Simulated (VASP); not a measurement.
Crystal: Al2Cu.

```
Al Cu
1.0
    -2.93540    2.93540    2.40499
     2.93540   -2.93540    2.40499
     2.93540    2.93540   -2.40499
Al Cu
4 2
Direct
  0.15872 0.65872 0.81744
  0.65872 0.84128 0.50000
  0.84128 0.34128 0.18256
  0.34128 0.15872 0.50000
  0.75000 0.75000 0.00000
  0.25000 0.25000 0.00000
```

This cell differs from its parent crystal: strain -0.030 along x and y, -0.015 along z.

Base run:

- Program: VASP 6.6.1
- Functional: PBE
- Potentials or basis: VASP PAW PBE potentials, release 64 (Al, Cu)
- Cutoff: 520 eV
- k mesh: 12 × 12 × 12
- Occupations: gaussian, width 0.15 eV
- Spin: no spin polarisation

Its results: band gap on the k mesh zero (bands 17 and 18 overlap by 4.44 eV); pressure 9.4 GPa; largest force 0.016 eV/Å.

Problem. The run is repeated on the same cell with these changes: functional from PBE to RPBE; cutoff from 520 eV to 600 eV; further incar settings from ALGO = Fast; EDIFF = 1e-06; NBANDS = 26 to ALGO = Normal; EDIFF = 1e-06; NBANDS = 26. What comes out?

Solution. Band gap on the k mesh zero (bands 17 and 18 overlap by 4.45 eV); pressure 12.0 GPa; largest force 0.044 eV/Å.

Caveats: the cell stands under pressure; the PAW data sets were made with another functional, which shifts forces and pressure a little (at least some runs).

Wall times with 6 atoms in the input: RPBE single point, 9.9 min on one MPI rank of virtual AMD Turin; PBE single point, 14 min on one MPI rank of Intel Xeon 8259CL. Launch command: `mpirun -np 1 vasp_std > vasp.out`. The times give a sense of scale, and aren't a controlled comparison. The hosts were shared with other jobs, which can slow a run.
